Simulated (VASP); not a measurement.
# C in VASP: single point with PBEsol+D3(BJ)

Aim: the single point of C with PBEsol+D3(BJ).

Everything below comes from runs of VASP 6.6.1. Logs are shortened: lines on timing, memory, paths and dates and some standing lists are left out, and cuts for length are marked.

### 1 The cell of the first run

The cell holds a sheet with vacuum, 2 atoms: a = 2.458 Å, b = 2.458 Å, c = 23.800 Å, α = 90.00°, β = 90.00°, γ = 120.00°.

### 2 Single point, PBEsol+D3(BJ)

The input, INCAR:

```
PREC     = Accurate       # precision mode
ENCUT    = 520            # plane-wave cutoff, eV
EDIFF    = 1E-6           # SCF threshold, eV
ISMEAR   = 0              # smearing method
SIGMA    = 0.03           # smearing width, eV
LREAL    = False          # projectors in reciprocal space
LASPH    = True           # aspherical terms in the spheres
NELM     = 120            # most SCF steps
ALGO     = Normal         # electronic algorithm
ISIF     = 2              # what is computed and relaxed
LWAVE    = False          # write WAVECAR
LCHARG   = True           # write CHGCAR
LDIPOL   = True         
IDIPOL   = 3            
DIPOL    = 0.5 0.5 0.294
GGA      = PS             # functional
IVDW     = 12             # dispersion correction
LELF     = True           # ELF
LVHAR    = True         
LVACPOTAV= True         
NBANDS   = 11             # bands
GGA_COMPAT= False        
NELMDL   = -8
```

The input, KPOINTS:

```
Automatic mesh
0
Gamma
  18 18 1
```

The input, POSCAR:

```
C
1.0
    2.4583702905      0.0000000000      0.0000000000
   -1.2291851453      2.1290111235      0.0000000000
    0.0000000000      0.0000000000     23.8000000000
C
2
Direct
    0.3333333333      0.6666666667      0.2941176471
    0.6666666667      0.3333333333      0.2941176471
```

Potentials or basis: VASP PAW PBE potentials, release 64 (C).

Started as:

```sh
$ cat potpaw_PBE.64/C/POTCAR > POTCAR
$ mpirun -np 1 vasp_std > vasp.out
```

OUTCAR:

```text
PREC = Accurate
   ENCUT = 520
   EDIFF = 1E-6
   ISMEAR = 0
   LREAL = False
   LASPH = True
   NELM = 120
   ISIF = 2
   GGA = PS
   IVDW = 12
   NELMDL = -8
 IVDW          = 12

 ion  position               nearest neighbor table
   1  0.333  0.667  0.294-   2 1.42   2 1.42   2 1.42
   2  0.667  0.333  0.294-   1 1.42   1 1.42   1 1.42

  LATTYP: Found a hexagonal cell.
 ALAT       =     2.4583702905
 C/A-ratio  =     9.6812103905

  Lattice vectors:

 A1 = (   2.4583702905,   0.0000000000,   0.0000000000)
 A2 = (  -1.2291851453,   2.1290111235,   0.0000000000)
 A3 = (   0.0000000000,   0.0000000000,  23.8000000000)

Analysis of symmetry for initial positions (statically):
=====================================================================
 Subroutine PRICEL returns:
 Original cell was already a primitive cell.

 Routine SETGRP: Setting up the symmetry group for a
 hexagonal supercell.

 Subroutine GETGRP returns: Found 24 space group operations
 (whereof 12 operations were pure point group operations)
 out of a pool of 24 trial point group operations.

The static configuration has the point symmetry C_6v.
 The point group associated with its full space group is D_6h.

Analysis of symmetry for dynamics (positions and initial velocities):
=====================================================================
 Subroutine PRICEL returns:
 Original cell was already a primitive cell.

 Routine SETGRP: Setting up the symmetry group for a
 hexagonal supercell.

 Subroutine GETGRP returns: Found 24 space group operations
 (whereof 12 operations were pure point group operations)
 out of a pool of 24 trial point group operations.

The dynamic configuration has the point symmetry C_6v.
 The point group associated with its full space group is D_6h.

 Subroutine INISYM returns: Found 24 space group operations
 (whereof 12 operations are pure point group operations),
 and found     1 'primitive' translations

----------------------------------------------------------------------------------------

                                     Primitive cell

  volume of cell :     124.5668

  direct lattice vectors                    reciprocal lattice vectors
     2.458370290  0.000000000  0.000000000     0.406773546  0.234850816  0.000000000
    -1.229185145  2.129011124  0.000000000     0.000000000  0.469701632  0.000000000
     0.000000000  0.000000000 23.800000000     0.000000000  0.000000000  0.042016807

  length of vectors
     2.458370290  2.458370291 23.800000000     0.469701632  0.469701632  0.042016807

  position of ions in fractional coordinates (direct lattice)
     0.333333333  0.666666667  0.294117647
     0.666666667  0.333333333  0.294117647

  ion indices of the primitive-cell ions
   primitive index   ion index
                 1           1
                 2           2

----------------------------------------------------------------------------------------

 KPOINTS: Automatic mesh

Automatic generation of k-mesh.
 Grid dimensions read from file:
 generate k-points for:   18   18    1

 Generating k-lattice:

  Cartesian coordinates                     Fractional coordinates (reciprocal lattice)
     0.022598530  0.013047268  0.000000000     0.055555556 -0.000000000  0.000000000
     0.000000000  0.026094535  0.000000000     0.000000000  0.055555556  0.000000000
     0.000000000  0.000000000  0.042016807     0.000000000  0.000000000  1.000000000

  Length of vectors
     0.026094535  0.026094535  0.042016807

  Shift w.r.t. Gamma in fractional coordinates (k-lattice)
     0.000000000  0.000000000  0.000000000

 Subroutine IBZKPT returns following result:
 ===========================================

 Found     37 irreducible k-points:

 Following reciprocal coordinates:
            Coordinates               Weight
  0.000000  0.000000  0.000000      1.000000
  0.055556  0.000000  0.000000      6.000000
  0.111111  0.000000  0.000000      6.000000
  0.166667  0.000000  0.000000      6.000000
  0.222222  0.000000  0.000000      6.000000
  0.277778  0.000000  0.000000      6.000000
[... 16 lines left out ...]
  0.333333  0.111111  0.000000     12.000000
  0.388889  0.111111  0.000000     12.000000
 [... further k-points ...]
   k-points           NKPTS =     37   k-points in BZ     NKDIM =     37   number of bands    NBANDS=     11
   number of dos      NEDOS =    301   number of ions     NIONS =      2
   total plane-waves  NPLWV =  58320
   dimension x,y,z NGX =    18 NGY =   18 NGZ =  180
   dimension x,y,z NGXF=    36 NGYF=   36 NGZF=  360
   ions per type =               2
   NGX,Y,Z   is equivalent  to a cutoff of  12.17, 12.17, 12.57 a.u.
   NGXF,Y,Z  is equivalent  to a cutoff of  24.34, 24.34, 25.15 a.u.
 SYSTEM =  unknown system
   PREC   = accura    normal or accurate (medium, high low for compatibility)
   ISTART =      0    job   : 0-new  1-cont  2-samecut
   ICHARG =      2    charge: 1-file 2-atom 10-const
   ISPIN  =      1    spin polarized calculation?
   LNONCOLLINEAR =      F non collinear calculations
   LSORBIT =      F    spin-orbit coupling
   LASPH  =      T    aspherical Exc in radial PAW
   ENCUT  =  520.0 eV  38.22 Ry    6.18 a.u.   4.57  4.57 44.25*2*pi/ulx,y,z
   NELM   =    120;   NELMIN=  2; NELMDL= -8     # of ELM steps
   EDIFF  = 0.1E-05   stopping-criterion for ELM
   LREAL  =      F    real-space projection
   EDIFFG = 0.1E-04   stopping-criterion for IOM
   NSW    =      0    number of steps for IOM
   IBRION =     -1    ionic relax: 0-MD 1-quasi-New 2-CG
   NFREE  =      0    steps in history (QN), initial steepest desc. (CG)
   ISIF   =      2    stress and relaxation
   ISYM   =      2    0-nonsym 1-usesym 2-fastsym
   POTIM  = 0.5000    time-step for ionic-motion
   TEBEG  =    0.0;   TEEND  =   0.0 temperature during run
   PSTRESS=    0.0 pullay stress
   NELECT =       8.0000    total number of electrons
   NUPDOWN=      -1.0000    fix difference up-down
   EMIN   =  10.00;   EMAX   =-10.00  energy-range for DOS
   EFERMI =   0.00;   METHOD = LEGACY
   ISMEAR =     0;   SIGMA  =   0.03  broadening in eV -4-tet -1-fermi 0-gaus
   EFERMI_NEDOS =   21; number of points for ismear=-14 and -15
   IALGO  =     38    algorithm
   IMIX   =      4    mixing-type and parameters
     AMIX     =   0.40;   BMIX     =  1.00
     AMIX_MAG =   1.60;   BMIX_MAG =  1.00
  volume/ion in A,a.u.               =      62.28       420.31
  Fermi-wavevector in a.u.,A,eV,Ry     =   0.655598  1.238900  5.847898  0.429808
  Thomas-Fermi vector in A             =   1.726524
   LORBIT       =      0    0 simple, 1 ext, 2 COOP (PROOUT), +10 PAW based schemes
   GGA     = PS    functional components
   LHFCALC =     F    Hartree Fock is set to
   AEXX    =    0.0000 exact exchange contribution
   IVDW    =    12    specifies the selected vdW correction
   LEPSILON=     F    determine dielectric tensor
   LRPA    =     F    only Hartree local field effects (RPA)
 non-spin polarized calculation
 Gauss-broadening in eV      SIGMA  =   0.03
  energy-cutoff  :      520.00
  volume of cell :      124.57
 maximum number of plane-waves:      3406
   NGX =  9   NGY =  9   NGZ = 89

 dipolmoment           0.000000      0.000000     -0.000000 electrons x Angstroem

 number of electron       7.9999997 magnetization

 dipolmoment           0.000000      0.000000      0.000002 electrons x Angstroem

 Free energy of the ion-electron system (eV)
  ---------------------------------------------------
  ext. energy  EPLUGINS =         0.00000000
  ---------------------------------------------------
  free energy    TOTEN  =       -19.28205848 eV

  energy without entropy =      -19.28184952  energy(sigma->0) =      -19.28195400

 E-fermi :  -3.0332     XC(G=0):  -1.8289

 val. band max:       -3.0331898598   @ k =   0.3333   0.3333   0.0000
 cond. band min:      -3.0331898544   @ k =   0.3333   0.3333   0.0000
 fundamental gap:      0.0000000054
 Fermi energy:        -3.0331898571

 k-point     1 :       0.0000    0.0000    0.0000
  band No.  band energies     occupation
      1     -22.5919      2.00000
      2     -10.7446      2.00000
      3      -6.0359      2.00000
      4      -6.0359      2.00000
      5       0.3420      0.00000
      6       1.1173      0.00000
      7       1.3454      0.00000
      8       1.9501      0.00000
      9       2.2832      0.00000
     10       3.4049      0.00000
     11       3.8363      0.00000

 k-point     2 :       0.0556    0.0000    0.0000
  band No.  band energies     occupation
      1     -22.5186      2.00000
      2     -10.6566      2.00000
      3      -6.3345      2.00000
      4      -6.1952      2.00000
      5       0.4414      0.00000
      6       1.2185      0.00000
      7       1.4476      0.00000
      8       2.0516      0.00000
      9       2.3846      0.00000
     10       3.5058      0.00000
     11       3.9364      0.00000

 k-point     3 :       0.1111    0.0000    0.0000
  band No.  band energies     occupation
      1     -22.2987      2.00000
      2     -10.3935      2.00000
      3      -7.1551      2.00000
      4      -6.6178      2.00000
      5       0.7396      0.00000
      6       1.5217      0.00000
      7       1.7544      0.00000
      8       2.3563      0.00000
      9       2.6889      0.00000
     10       3.8083      0.00000
     11       4.2367      0.00000
[... 267 lines left out ...]
 k-point    23 :       0.3333    0.1111    0.0000
  band No.  band energies     occupation
      1     -18.8718      2.00000
      2     -13.9536      2.00000
      3     -10.0657      2.00000
      4      -6.5035      2.00000
      5       0.3035      0.00000
      6       5.4515      0.00000
      7       5.8265      0.00000
      8       6.3206      0.00000
      9       6.6630      0.00000
     10       7.2007      0.00000
     11       7.5619      0.00000

 k-point    24 :       0.3889    0.1111    0.0000
  band No.  band energies     occupation
      1     -17.8668      2.00000
      2     -15.2595      2.00000
      3     -10.2913      2.00000
      4      -5.5926      2.00000
      5      -0.9011      0.00000
      6       5.6755      0.00000
      7       6.9510      0.00000
      8       7.7545      0.00000
      9       8.1950      0.00000
     10       8.6789      0.00000
     11       9.0736      0.00000

 [... further k-points ...]

------------------------ aborting loop because EDIFF is reached ----------------------------------------

 Edisp (eV)   -0.09822

 E8    (eV) :    -0.0506

  FORCE on cell =-STRESS in cart. coord.  units (eV):
  Direction    XX          YY          ZZ          XY          YZ          ZX
  --------------------------------------------------------------------------------------
  -------------------------------------------------------------------------------------
  Total       0.12286     0.12286    -0.01065    -0.00000     0.00000     0.00000
  in kB       1.58017     1.58017    -0.13698    -0.00000     0.00000     0.00000
  external pressure =        1.01 kB  Pullay stress =        0.00 kB

 VOLUME and BASIS-vectors are now :
 -----------------------------------------------------------------------------
  energy-cutoff  :      520.00
  volume of cell :      124.57
      direct lattice vectors                 reciprocal lattice vectors
     2.458370290  0.000000000  0.000000000     0.406773546  0.234850816  0.000000000
    -1.229185145  2.129011124  0.000000000     0.000000000  0.469701632  0.000000000
     0.000000000  0.000000000 23.800000000     0.000000000  0.000000000  0.042016807

 POSITION                                       TOTAL-FORCE (eV/Angst)
 -----------------------------------------------------------------------------------
     -0.00000      1.41934      7.00000         0.000000      0.000000     -0.000000
      1.22919      0.70967      7.00000         0.000000      0.000000      0.000000
 -----------------------------------------------------------------------------------
    total drift:                                0.000000      0.000000      0.000019

  FREE ENERGIE OF THE ION-ELECTRON SYSTEM (eV)
  ---------------------------------------------------
  free  energy   TOTEN  =       -19.3802775640 eV

  energy  without entropy=      -19.3800686049  energy(sigma->0) =      -19.38017308

 vacuum level on the upper side and lower side of the slab         1.271         1.271
```

Wall time 68 s (1 thread of Intel Xeon 8481C, shared host); peak memory 0.24 GiB.

Results:

- Free energy: -19.3803 eV
- Band gap on the k mesh: zero (filled and empty bands touch)
- Dispersion energy per atom: -0.049 eV

Caveat: the PAW data sets were made with another functional, which shifts forces and pressure a little.
